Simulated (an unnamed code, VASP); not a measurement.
# Pt: VASP beside the unnamed code

INCAR

```
SYSTEM = Pt
ALGO     = Fast           ! electronic algorithm
EDIFF    = 1E-7           ! SCF threshold, eV
ENCUT    = 520            ! plane-wave cutoff, eV
GGA      = PS             ! functional
ISIF     = 2              ! what is computed and relaxed
ISMEAR   = 0              ! smearing method
LASPH    = .True.         ! aspherical terms in the spheres
LCHARG   = .True.         ! write CHGCAR
LELF     = .True.         ! ELF
LREAL    = .False.        ! projectors in reciprocal space
LVHAR    = .True.       
LWAVE    = .False.        ! write WAVECAR
NBANDS   = 11             ! bands
NELM     = 100            ! most SCF steps
PREC     = Accurate       ! precision mode
SIGMA    = 0.15           ! smearing width, eV
```

File KPOINTS:

```
k-points
0
Gamma
  22 22 22
  0 0 0
```

Contents of POSCAR:

```
Pt
1.0
   -1.5545158750      1.5545158750      1.5842200000
    1.5545158750     -1.5545158750      1.5842200000
    1.6139241250      1.6139241250     -1.5842200000
Pt
1
Direct
    0.0000000000      0.0000000000      0.0000000000
```

Input for the unnamed code:

```yaml
crystal:
  lattice:
    - [-1.554515875, 1.554515875, 1.58422]
    - [1.554515875, -1.554515875, 1.58422]
    - [1.613924125, 1.613924125, -1.58422]
  atoms:
    - { symbol: Pt, position: [0.0, 0.0, 0.0] }
basis:
  ecutwfc: 420
kpoints:
  mp_grid: { grid: [22, 22, 22] }
hamiltonian:
  xc: pbesol
scf:
  occupations: { method: gaussian, width: 0.15 }
output:
  forces: true
  stress: true
  eigenvalues: true
```

Change from the starting cell: strain +0.0375 x Voigt [0, 0, 0, 0, 0, 1], atoms carried along.

Alike in both runs: task single point; functional PBEsol; k mesh 22 × 22 × 22; occupations gaussian, width 0.15 eV; no spin polarisation.

|  | VASP | unnamed code |
| --- | --- | --- |
| version | VASP 6.6.1 | unnamed code |
| potentials or method | VASP PAW PBE potentials, release 64 (Pt) | scalar-relativistic, plane waves, PAW |
| plane-wave cutoff (eV) | 520 | 420 |
| valence electrons in the cell | 10 | 18 |

|  | VASP | unnamed code | unnamed code less VASP |
| --- | --- | --- | --- |
| gap on the k mesh at the Fermi level (eV) | none | none | - |
| pressure (GPa) | -10.8 | -10.5 | +0.33 |
| traceless stress, the component that is largest in VASP (GPa) | -5.35 | -5.39 | -0.035 |

VASP's potentials were made for PBE, not for PBEsol. A gap of «none» marks a metal or a gap that the smearing closes. VASP's potentials hold 10 valence electrons a cell and the unnamed code's 18, so a difference there can come from the potentials and not from the codes.

Spin-orbit coupling is off throughout.

Cost of the runs:

- unnamed code: 17 s of wall time on 1 thread of an Intel Xeon Platinum 8259CL (Skylake/Cascade Lake), started by `dft run input.yaml --threads 1 --pin off --max-ram 2560MiB --backend cpu --events-out ev --progress --plain --runs-dir out`.

Each time is that of a single run on a shared host, so it is rough. A run may also have computed things that aren't shown. The unnamed code was a development build. These times show the scale of the cost.
